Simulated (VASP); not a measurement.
Runs of VASP 6.6.1 on AlCo3. The typed cell holds 4 atoms: a = 3.531 Å, b = 3.601 Å, c = 3.620 Å, α = 89.60°, β = 90.41°, γ = 88.86°. 

```csv
k mesh,gap on the mesh (eV),pressure (GPa),moment (μB),largest force (eV/Å)
4 × 4 × 4,none,-5.5,3.74,1.89
1 × 1 × 1,-,(b),(a),2.37
6 × 6 × 6,none,-5.4,3.78,1.90
2 × 2 × 2,none,-10.6,1.74,1.98
```

Alike in all rows: task single point; level PBEsol; potentials or basis VASP PAW PBE potentials, release 64 (Al, Co); spin collinear, ferromagnetic start; cell as given; cutoff (eV) 520; smearing gaussian 0.1 eV.

Q: Fill in the values left out.

A: (a) 6.00; (b) 6.8.

Caveats: some runs use coarse meshes; the PAW data sets were made with another functional, which shifts forces and pressure a little; the cell stands under tension (at least some runs).

A gap of «none» marks levels without a gap at the run's occupations.

Time and hardware: 4 timed runs behind this (PBEsol single point; inputs of 4 atoms) took 8.3 s to 3.3 min of wall time each, on one MPI rank of AMD EPYC 9R45 (Zen 5). Launch command of the longest: `mpirun -np 1 vasp_std > vasp.out`. The hosts were shared, so the times are rough.
